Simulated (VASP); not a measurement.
# Ru36C (a cell with a defect) in VASP: notebook

Runs on Ru36C (a cell with a defect). Level: PBE. Tasks: single point.

All numbers are computed with VASP 6.6.1; they aren't measurements. Logs are shortened: lines on timing, memory, paths and dates and some standing lists are left out, and cuts for length are marked.

### 1 The cell of the first run

The cell holds a defect, 37 atoms: a = 8.168 Å, b = 8.168 Å, c = 8.574 Å, α = 90.00°, β = 90.00°, γ = 120.00°.

### 2 Single point, PBE

File INCAR:

```
SYSTEM = Ru36C
ALGO     = Normal         ! electronic algorithm
EDIFF    = 1E-6           ! SCF threshold, eV
ENCUT    = 520            ! plane-wave cutoff, eV
GGA      = PE             ! functional
ISIF     = 2              ! what is computed and relaxed
ISMEAR   = 1              ! smearing method
LASPH    = .True.         ! aspherical terms in the spheres
LCHARG   = .True.         ! write CHGCAR
LELF     = .True.         ! ELF
LREAL    = Auto         
LUSENCCL = .False.      
LVHAR    = .True.       
LWAVE    = .False.        ! write WAVECAR
NBANDS   = 278            ! bands
NELM     = 80             ! most SCF steps
PREC     = Accurate       ! precision mode
SIGMA    = 0.1            ! smearing width, eV
```

File KPOINTS:

```
k-points
0
Gamma
  2 2 2
  0 0 0
```

File POSCAR:

```
Ru36C
1.0
    8.1680144700      0.0000000900      0.0000000000
   -4.0840073100      7.0737079900      0.0000000000
    0.0000000000      0.0000000000      8.5740128100
Ru C
36 1
Direct
    0.1093307691      0.2220187761      0.1249993467
    0.2064372349      0.0805858797      0.3697945257
    0.1096209236      0.2221923767      0.6259188223
    0.2215628883      0.1109723473      0.8761680402
    0.1090564227      0.5578901470      0.1199132801
    0.2064185174      0.4605262171      0.3697495059
    0.1094502473      0.5575196199      0.6311633910
    0.2216847753      0.4453604792      0.8762618119
    0.1091078903      0.8860054725      0.1200140498
    0.2239928787      0.7793950482      0.3784310884
    0.1094436947      0.8866704703      0.6312077110
    0.2253724351      0.7800589150      0.8750033580
    0.4448787546      0.2220348878      0.1250022625
    0.5579904349      0.1090406829      0.3743706793
    0.4447232048      0.2222404377      0.6259175393
    0.5540405295      0.1128972176      0.8776556750
    0.4449212549      0.5576165945      0.1250041286
    0.5863512851      0.4604939802      0.3697577867
    0.4448276250      0.5574379046      0.6258208518
    0.5559122785      0.4453935552      0.8762313711
    0.4458898913      0.8903603271      0.1236520196
    0.5578581843      0.7835477458      0.3743143463
    0.4475746659      0.8910964332      0.6267491219
    0.5540462188      0.7758868415      0.8777246042
    0.7766460390      0.2211174016      0.1235580146
    0.8833289284      0.1091047187      0.3743592494
    0.7758498439      0.2194417599      0.6268333299
    0.8910436485      0.1128924068      0.8776707204
    0.7809961357      0.5578605924      0.1199383559
    0.8875121729      0.4428298319      0.3785013006
    0.7802739720      0.5575075951      0.6311786698
    0.8869020920      0.4415712275      0.8750261011
    0.7766429096      0.8903712083      0.1236815274
    0.8876090977      0.7793793478      0.3784033301
    0.7757361924      0.8911468977      0.6267308108
    0.8869082981      0.7800580584      0.8749999757
    0.3331096114      0.3338253393      0.4424546690
```

Potentials or basis: VASP PAW PBE potentials, release 64 (Ru_pv, C).

On the command line:

```console
$ cat potpaw_PBE.64/Ru_pv/POTCAR potpaw_PBE.64/C/POTCAR > POTCAR
$ mpirun -np 1 vasp_std > vasp.out
```

OUTCAR:

```text
SYSTEM = Ru36C
   EDIFF = 1E-6
   ENCUT = 520
   GGA = PE
   ISIF = 2
   ISMEAR = 1
   LASPH = .True.
   LREAL = Auto
   NELM = 80
   PREC = Accurate

 ion  position               nearest neighbor table
   1  0.109  0.222  0.125-  28 2.62   8 2.65   4 2.65  26 2.67   6 2.70   2 2.70  33 2.71  25 2.71
                            13 2.74  17 2.74   9 2.74   5 2.74
   2  0.206  0.081  0.370-  37 1.90  10 2.54  34 2.54   9 2.55  11 2.63  13 2.70   1 2.70  14 2.76
                            26 2.76  15 2.77   3 2.77  18 3.10   6 3.10
   3  0.110  0.222  0.626-  37 2.23  28 2.66   4 2.66   8 2.66  26 2.69  27 2.72  35 2.72  15 2.74
                            19 2.74   7 2.74  11 2.74   6 2.77   2 2.77
   4  0.222  0.111  0.876-   9 2.63  11 2.63   1 2.65  13 2.65   3 2.66  15 2.66  28 2.71  16 2.71
                            36 2.72  12 2.72   8 2.73  20 2.73
   5  0.109  0.558  0.120-   6 2.55  32 2.62  12 2.62   8 2.63  29 2.68   9 2.68  10 2.71  30 2.72
                            25 2.73  21 2.73  17 2.74   1 2.74
   6  0.206  0.461  0.370-  37 1.90  30 2.54  10 2.54   5 2.55   7 2.63  17 2.70   1 2.70  22 2.76
                            26 2.76  19 2.77   3 2.77  18 3.10   2 3.10
   7  0.109  0.558  0.631-  12 2.62  32 2.62   6 2.63   8 2.63  30 2.68  10 2.68  11 2.69  31 2.69
                             3 2.74  19 2.74  27 2.74  23 2.74
   8  0.222  0.445  0.876-   5 2.63   7 2.63  17 2.65   1 2.65   3 2.66  19 2.67  24 2.71  28 2.71
                            12 2.72  32 2.72  20 2.73   4 2.73
   9  0.109  0.886  0.120-   2 2.55  36 2.62  12 2.62   4 2.63   5 2.68  29 2.68  34 2.71  10 2.71
[... 40 lines left out ...]
                            25 2.73  33 2.73  17 2.74  13 2.74
  30  0.888  0.443  0.379-  18 2.54   6 2.54  27 2.65   7 2.68  31 2.68  25 2.69  26 2.71  14 2.71
                            29 2.72   5 2.72  34 2.75  10 2.75
  31  0.780  0.558  0.631-  36 2.62  32 2.62  18 2.63  20 2.63  30 2.68  34 2.68  11 2.69   7 2.69
                            15 2.74  19 2.74  27 2.74  35 2.74
  32  0.887  0.442  0.875-  31 2.62   7 2.62   5 2.62  29 2.62  25 2.64  27 2.65  28 2.70  16 2.70
                             8 2.72  20 2.72  12 2.76  36 2.76
  33  0.777  0.890  0.124-  24 2.63  28 2.63  36 2.64  22 2.65  26 2.65  34 2.69  25 2.70  21 2.70
                             1 2.71  17 2.71   9 2.73  29 2.73
  34  0.888  0.779  0.378-   2 2.54  18 2.54  35 2.65  31 2.68  11 2.68  33 2.69  22 2.71  26 2.71
                             9 2.71  29 2.71  10 2.75  30 2.75
  35  0.776  0.891  0.627-  36 2.65  34 2.65  22 2.66  26 2.66  28 2.66  24 2.66  23 2.68  27 2.68
                            19 2.71   3 2.72  31 2.74  11 2.74
  36  0.887  0.780  0.875-  11 2.62  31 2.62  29 2.62   9 2.62  33 2.64  35 2.65  28 2.70  24 2.70
                             4 2.72  20 2.72  12 2.76  32 2.76
  37  0.333  0.334  0.442-   2 1.90  18 1.90   6 1.90  15 2.23   3 2.23  19 2.23

  LATTYP: Found a hexagonal cell.
 ALAT       =     8.1680144700
 C/A-ratio  =     1.0497058791

  Lattice vectors:

 A1 = (   8.1680144700,   0.0000000900,   0.0000000000)
 A2 = (  -4.0840073100,   7.0737079900,   0.0000000000)
 A3 = (   0.0000000000,   0.0000000000,   8.5740128100)

Analysis of symmetry for initial positions (statically):
=====================================================================
 Subroutine PRICEL returns:
 Original cell was already a primitive cell.

 Routine SETGRP: Setting up the symmetry group for a
 hexagonal supercell.

 Subroutine GETGRP returns: Found  1 space group operations
 (whereof  1 operations were pure point group operations)
 out of a pool of 24 trial point group operations.

The static configuration has the point symmetry C_1 .

Analysis of symmetry for dynamics (positions and initial velocities):
=====================================================================
 Subroutine PRICEL returns:
 Original cell was already a primitive cell.

 Routine SETGRP: Setting up the symmetry group for a
 hexagonal supercell.

 Subroutine GETGRP returns: Found  1 space group operations
 (whereof  1 operations were pure point group operations)
 out of a pool of 24 trial point group operations.

The dynamic configuration has the point symmetry C_1 .

 Subroutine INISYM returns: Found  1 space group operations
 (whereof  1 operations are pure point group operations),
 and found     1 'primitive' translations

----------------------------------------------------------------------------------------

                                     Primitive cell

  volume of cell :     495.3906

  direct lattice vectors                    reciprocal lattice vectors
     8.168014470  0.000000090  0.000000000     0.122428774  0.070684287 -0.000000000
    -4.084007310  7.073707990  0.000000000    -0.000000002  0.141368571  0.000000000
     0.000000000  0.000000000  8.574012810     0.000000000 -0.000000000  0.116631503

[... 95 lines left out ...]
[... 31 lines left out ...]
 SYSTEM =  Ru36C
   PREC   = accura    normal or accurate (medium, high low for compatibility)
   ISTART =      0    job   : 0-new  1-cont  2-samecut
   ICHARG =      2    charge: 1-file 2-atom 10-const
   ISPIN  =      1    spin polarized calculation?
   LNONCOLLINEAR =      F non collinear calculations
   LSORBIT =      F    spin-orbit coupling
   LASPH  =      T    aspherical Exc in radial PAW
   ENCUT  =  520.0 eV  38.22 Ry    6.18 a.u.  15.19 15.19 15.94*2*pi/ulx,y,z
   NELM   =     80;   NELMIN=  2; NELMDL= -5     # of ELM steps
   EDIFF  = 0.1E-05   stopping-criterion for ELM
   LREAL  =      T    real-space projection
   EDIFFG = 0.1E-04   stopping-criterion for IOM
   NSW    =      0    number of steps for IOM
   IBRION =     -1    ionic relax: 0-MD 1-quasi-New 2-CG
   NFREE  =      0    steps in history (QN), initial steepest desc. (CG)
   ISIF   =      2    stress and relaxation
   ISYM   =      2    0-nonsym 1-usesym 2-fastsym
   POTIM  = 0.5000    time-step for ionic-motion
   TEBEG  =    0.0;   TEEND  =   0.0 temperature during run
   PSTRESS=    0.0 pullay stress
   NELECT =     508.0000    total number of electrons
   NUPDOWN=      -1.0000    fix difference up-down
   EMIN   =  10.00;   EMAX   =-10.00  energy-range for DOS
   EFERMI =   0.00;   METHOD = LEGACY
   ISMEAR =     1;   SIGMA  =   0.10  broadening in eV -4-tet -1-fermi 0-gaus
   EFERMI_NEDOS =   21; number of points for ismear=-14 and -15
   IALGO  =     38    algorithm
   IMIX   =      4    mixing-type and parameters
     AMIX     =   0.40;   BMIX     =  1.00
     AMIX_MAG =   1.60;   BMIX_MAG =  1.00
  volume/ion in A,a.u.               =      13.39        90.35
  Fermi-wavevector in a.u.,A,eV,Ry     =   1.650872  3.119696 37.081038  2.725379
  Thomas-Fermi vector in A             =   2.739748
   LORBIT       =      0    0 simple, 1 ext, 2 COOP (PROOUT), +10 PAW based schemes
   GGA     = PE    functional components
   LHFCALC =     F    Hartree Fock is set to
   AEXX    =    0.0000 exact exchange contribution
   IVDW    =     0    specifies the selected vdW correction
   LEPSILON=     F    determine dielectric tensor
   LRPA    =     F    only Hartree local field effects (RPA)
 non-spin polarized calculation
 Methfessel and Paxton  Order N= 1 SIGMA  =   0.10
  energy-cutoff  :      520.00
  volume of cell :      495.39
 maximum number of plane-waves:     13352
 NGX is ok and might be reduce to    64

 number of electron     508.0000019 magnetization

 Free energy of the ion-electron system (eV)
  ---------------------------------------------------
  ext. energy  EPLUGINS =         0.00000000
  ---------------------------------------------------
  free energy    TOTEN  =      -337.86147418 eV

  energy without entropy =     -337.84788351  energy(sigma->0) =     -337.85694396

 E-fermi :  12.9960     XC(G=0): -14.0942

 val. band max:       12.9816180149   @ k =   0.5000   0.5000   0.5000
 cond. band min:      13.0013548941   @ k =   0.5000   0.5000   0.0000
 fundamental gap:      0.0197368793
 Fermi energy:        12.9959750498

 k-point     1 :       0.0000    0.0000    0.0000
  band No.  band energies     occupation
      1     -30.8750      2.00000
      2     -30.7823      2.00000
      3     -30.7813      2.00000
      4     -30.6903      2.00000
      5     -30.6543      2.00000
      6     -30.6537      2.00000
[... 2141 lines left out ...]
    265      13.3769     -0.00000
    266      13.3943     -0.00000
 [bands above 266 left out]

------------------------ aborting loop because EDIFF is reached ----------------------------------------

  FORCE on cell =-STRESS in cart. coord.  units (eV):
  Direction    XX          YY          ZZ          XY          YZ          ZX
  --------------------------------------------------------------------------------------
  -------------------------------------------------------------------------------------
  Total       25.5444049     25.5768374      7.8212807      0.0030622      0.0012890     -0.0083019
  in kB       82.6149444     82.7198366     25.2953504      0.0099036      0.0041687     -0.0268497
  external PRESSURE =      63.5433771 kB  Pullay stress =       0.0000000 kB

 VOLUME and BASIS-vectors are now :
 -----------------------------------------------------------------------------
  energy-cutoff  :      520.00
  volume of cell :      495.39
      direct lattice vectors                 reciprocal lattice vectors
     8.168014470  0.000000090  0.000000000     0.122428774  0.070684287 -0.000000000
    -4.084007310  7.073707990  0.000000000    -0.000000002  0.141368571  0.000000000
     0.000000000  0.000000000  8.574012810     0.000000000 -0.000000000  0.116631503

 POSITION                                       TOTAL-FORCE (eV/Angst)
 -----------------------------------------------------------------------------------
     -0.01371      1.57050      1.07175         0.002456      0.000519     -0.036553
      1.35707      0.57004      3.17062        -0.008290      0.110648     -0.208737
     -0.01205      1.57172      5.36664         0.003753     -0.001539     -0.053440
      1.35652      0.78499      7.51228         0.001343     -0.002454     -0.025127
     -1.38765      3.94635      1.02814        -0.015543      0.009235     -0.029429
     -0.19476      3.25763      3.17024         0.101223     -0.059989     -0.210663
[... 29 lines left out ...]
      4.05852      5.51790      7.50226        -0.014055      0.009696     -0.056550
      1.35750      2.36138      3.79361        -0.017464      0.006485      1.812274
 -----------------------------------------------------------------------------------
    total drift:                                0.017480     -0.006105      0.008120

  FREE ENERGIE OF THE ION-ELECTRON SYSTEM (eV)
  ---------------------------------------------------
  free  energy   TOTEN  =      -337.8614741842 eV

  energy  without entropy=     -337.8478835133  energy(sigma->0) =     -337.85694396
```

Wall time 12 min (1 × NVIDIA H100 80GB with 1 thread of AMD EPYC 7R13 (Zen 3), shared host); peak memory 1.9 GiB.

What came out:

- Free energy: -337.8615 eV
- Pressure: 6.4 GPa
- Largest force: 1.812 eV/Å
- Band gap on the k mesh: zero (bands 254 and 255 overlap by 0.23 eV)

Forces on the atoms (eV/Å):
```
Ru   0.002  0.001 -0.037
Ru  -0.008  0.111 -0.209
Ru   0.004 -0.002 -0.053
Ru   0.001 -0.002 -0.025
Ru  -0.016  0.009 -0.029
Ru   0.101 -0.060 -0.211
Ru  -0.002 -0.001 -0.049
Ru  -0.006  0.001 -0.032
Ru  -0.002 -0.019 -0.038
Ru  -0.018 -0.019  0.036
Ru  -0.001  0.001 -0.054
Ru   0.011  0.009 -0.058
Ru  -0.002  0.001 -0.040
Ru  -0.040  0.022 -0.079
Ru   0.001 -0.003 -0.051
Ru   0.026 -0.016  0.011
Ru   0.001  0.000 -0.035
Ru  -0.095 -0.049 -0.214
Ru   0.001 -0.006 -0.046
Ru   0.007  0.001 -0.031
Ru  -0.019 -0.013 -0.022
Ru   0.003 -0.037 -0.078
Ru   0.012  0.010 -0.079
Ru   0.000  0.033  0.010
Ru   0.003  0.021 -0.016
Ru   0.040  0.018 -0.079
Ru   0.001 -0.016 -0.082
Ru  -0.026 -0.017  0.010
Ru   0.015  0.011 -0.033
Ru   0.005  0.029  0.033
Ru   0.000  0.000 -0.050
Ru  -0.001 -0.014 -0.062
Ru   0.023 -0.013 -0.024
Ru   0.019 -0.013  0.036
Ru  -0.009  0.008 -0.079
Ru  -0.014  0.010 -0.057
C   -0.017  0.006  1.812
```

Caveat: the k points lie up to 0.44 Å⁻¹ apart.

### 3 Single point, PBE

File INCAR:

```
SYSTEM = Ru36C
PREC = Accurate ; ENCUT = 520
EDIFF = 1E-6 ; ISMEAR = 1
SIGMA = 0.1 ; LREAL = Auto
LASPH = .TRUE. ; NELM = 100
ALGO = Normal ; ISIF = 2
LWAVE = .FALSE. ; LCHARG = .FALSE.
GGA = PE ; NBANDS = 278
LUSENCCL = .FALSE.
```

File KPOINTS:

```
regular mesh
0
G
  2 2 2
  0 0 0
```

File POSCAR:

```
Ru36C
1.0
    8.1680144700      0.0000000900      0.0000000000
   -4.0840073100      7.0737079900      0.0000000000
    0.0000000000      0.0000000000      8.5740128100
Ru C
36 1
Direct
    0.1096210650      0.2221926594      0.1263062027
    0.2064358970      0.0805841833      0.3824318989
    0.1093293707      0.2220189174      0.6272245119
    0.2215630158      0.1109733369      0.8760570070
    0.1094504164      0.5575184890      0.1210626836
    0.2064166999      0.4605264998      0.3824768020
    0.1090549914      0.5578907124      0.6323134943
    0.2216841253      0.4453599137      0.8759644016
    0.1094436809      0.8866711771      0.1210188302
    0.2239933356      0.7793954723      0.3737906708
    0.1091063264      0.8860040588      0.6322130746
    0.2253715213      0.7800580668      0.8772222723
    0.4447218581      0.2222404377      0.1263097017
    0.5579903591      0.1090395519      0.3778570282
    0.4448784769      0.2220353119      0.6272229957
    0.5540392396      0.1128980658      0.8745694888
    0.4448266215      0.5574366323      0.1264044064
    0.5863525284      0.4604942630      0.3824682879
    0.4449200496      0.5576168772      0.6272203132
    0.5559105595      0.4453925656      0.8759943758
    0.4475758574      0.8910968574      0.1254756698
    0.5578575393      0.7835481699      0.3779128947
    0.4458874049      0.8903597616      0.6285745216
    0.5540462516      0.7758864174      0.8744999764
    0.7758485198      0.2194393566      0.1253923949
    0.8833273507      0.1091040119      0.3778691579
    0.7766455026      0.2211185325      0.6286682933
    0.8910438744      0.1128921240      0.8745539768
    0.7802718667      0.5575063228      0.1210477548
    0.8875114194      0.4428295492      0.3737199921
    0.7809965598      0.5578614406      0.6322883019
    0.8869018472      0.4415712275      0.8771996458
    0.7757353922      0.8911477459      0.1254952639
    0.8876085373      0.7793792065      0.3738181959
    0.7766427303      0.8903703601      0.6285453637
    0.8869073515      0.7800576343      0.8772250715
    0.3331092390      0.3338243497      0.3097809694
```

Potentials or basis: VASP PAW PBE potentials, release 64 (Ru_pv, C).

On the command line:

```console
$ cat potpaw_PBE.64/Ru_pv/POTCAR potpaw_PBE.64/C/POTCAR > POTCAR
$ mpirun -np 1 vasp_std > vasp.out
```

Wall time 10 min (1 × NVIDIA H100 80GB with 1 thread of AMD EPYC 7R13 (Zen 3), shared host); peak memory 1.9 GiB.

Results (log left out):

```yaml
Free_energy: -337.8613 eV
Pressure: 6.4 GPa
Largest_force: 1.814 eV/Å
Band_gap_on_the_k_mesh: zero (bands 254 and 255 overlap by 0.23 eV)
```

Forces in eV/Å, atoms in the order of the input:
```
Ru   0.004 -0.002  0.052
Ru  -0.006  0.111  0.210
Ru   0.003  0.000  0.036
Ru   0.001 -0.002  0.025
Ru  -0.004  0.002  0.050
Ru   0.102 -0.059  0.209
Ru  -0.015  0.008  0.031
Ru  -0.006  0.001  0.031
Ru  -0.001  0.001  0.055
Ru  -0.018 -0.017 -0.035
Ru   0.000 -0.021  0.039
Ru   0.011  0.010  0.058
Ru   0.001 -0.003  0.051
Ru  -0.040  0.022  0.078
Ru  -0.002  0.001  0.039
Ru   0.026 -0.017 -0.012
Ru   0.001 -0.007  0.046
Ru  -0.096 -0.048  0.213
Ru   0.000  0.000  0.035
Ru   0.007  0.001  0.030
Ru   0.013  0.010  0.078
Ru   0.003 -0.037  0.080
Ru  -0.019 -0.013  0.022
Ru   0.001  0.033 -0.009
Ru   0.001 -0.015  0.081
Ru   0.040  0.017  0.079
Ru   0.002  0.021  0.015
Ru  -0.027 -0.018 -0.011
Ru   0.001  0.002  0.052
Ru   0.004  0.029 -0.032
Ru   0.016  0.009  0.034
Ru  -0.001 -0.014  0.062
Ru  -0.008  0.009  0.078
Ru   0.018 -0.014 -0.038
Ru   0.022 -0.012  0.022
Ru  -0.014  0.010  0.056
C   -0.018  0.004 -1.814
```

Stress tensor (GPa, compression positive):
```
8.26 0.00 0.00
0.00 8.27 0.00
0.00 0.00 2.53
```

Levels at points of the mesh, in eV from the Fermi level:
| k point | band 250 | band 251 | band 252 | band 253 | band 254 | band 255 | band 256 | band 257 | band 258 | band 259 |
| --- | --- | --- | --- | --- | --- | --- | --- | --- | --- | --- |
| (0.00, 0.00, 0.00) | -0.05 | -0.05 | 0.08 | 0.08 | 0.18 | 0.23 | 0.23 | 0.24 | 0.26 | 0.26 |
| (0.50, 0.00, 0.00) | -0.58 | -0.44 | -0.14 | 0.01 | 0.09 | 0.16 | 0.17 | 0.19 | 0.22 | 0.24 |
| (0.00, 0.50, 0.00) | -0.58 | -0.44 | -0.14 | 0.01 | 0.09 | 0.16 | 0.17 | 0.19 | 0.22 | 0.24 |
| (0.50, 0.50, 0.00) | -0.58 | -0.44 | -0.14 | 0.01 | 0.09 | 0.16 | 0.17 | 0.19 | 0.22 | 0.24 |
| (0.00, 0.00, 0.50) | -0.22 | -0.17 | -0.17 | -0.17 | -0.15 | -0.04 | -0.04 | -0.03 | 0.04 | 0.08 |
| (0.50, 0.00, 0.50) | -0.34 | -0.19 | -0.15 | -0.08 | -0.05 | -0.04 | -0.01 | 0.03 | 0.05 | 0.06 |
| (0.00, 0.50, 0.50) | -0.34 | -0.19 | -0.15 | -0.08 | -0.04 | -0.04 | -0.02 | 0.03 | 0.04 | 0.06 |
| (0.50, 0.50, 0.50) | -0.34 | -0.19 | -0.15 | -0.08 | -0.05 | -0.04 | -0.01 | 0.03 | 0.05 | 0.06 |

Caveat: the k points lie up to 0.44 Å⁻¹ apart.
